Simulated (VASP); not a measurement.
Write the native input for VASP 6.6.1 that does the following.

| Item | Value |
| --- | --- |
| Task | single point |
| Functional | PBE |
| Potentials or basis | VASP PAW PBE potentials, release 64 (Nb_sv) |
| Cutoff | 520 eV |
| k mesh | 15 × 15 × 7 |
| Occupations | fermi-dirac, width 0.05 eV |
| Spin | collinear spin |
| Starting moments | [1.0, 1.0] μB |
| Dipole correction | no |
| Further INCAR settings | ALGO = Normal; EDIFF = 1e-06; NBANDS = 24 |

The structure of Nb lies in POSCAR:

```
Nb
1.0
   -1.9642647564      1.9645195995      1.4153264717
    1.9645195995     -1.9642647564      1.4153264717
    3.5864510016      3.5864510016     -1.4148597262
Nb
2
Direct
    0.0003891214      0.9996108786      0.0000000000
    0.7496108786      0.2503891214      0.5000000000
```

One way to write it, as run:

INCAR

```
SYSTEM = Nb
ALGO     = Normal         ! electronic algorithm
EDIFF    = 1E-6           ! SCF threshold, eV
ENCUT    = 520            ! plane-wave cutoff, eV
GGA      = PE             ! functional
ISIF     = 2              ! what is computed and relaxed
ISMEAR   = -1             ! smearing method
ISPIN    = 2              ! spin polarisation
LASPH    = .TRUE.         ! aspherical terms in the spheres
LCHARG   = .FALSE.        ! write CHGCAR
LMAXMIX  = 4              ! l up to which the mixer works
LORBIT   = 11             ! projections on sites
LREAL    = .FALSE.        ! projectors in reciprocal space
LWAVE    = .FALSE.        ! write WAVECAR
MAGMOM   = 1 1            ! initial moments
NBANDS   = 24             ! bands
NELM     = 150            ! most SCF steps
PREC     = Accurate       ! precision mode
SIGMA    = 0.05           ! smearing width, eV
```

KPOINTS

```
k-points
0
G
  15 15 7
  0 0 0
```

Potentials or basis: VASP PAW PBE potentials, release 64 (Nb_sv).

The run is started by

```sh
$ cat potpaw_PBE.64/Nb_sv/POTCAR > POTCAR
$ mpirun -np 1 vasp_std > vasp.out
```

Results of the run:

The pressure is -11.3 GPa. The largest force is 0.020 eV/Å and the band gap on the k mesh is zero (filled and empty bands overlap). The net moment is 0.00 μB per cell and the valence electrons inside the program's atomic spheres are Nb 10.60.

Caveat: the cell stands under tension.

It took 18 min on 1 thread of Oxide Virtual Turin-like Processor (shared host), peak memory 0.56 GiB.
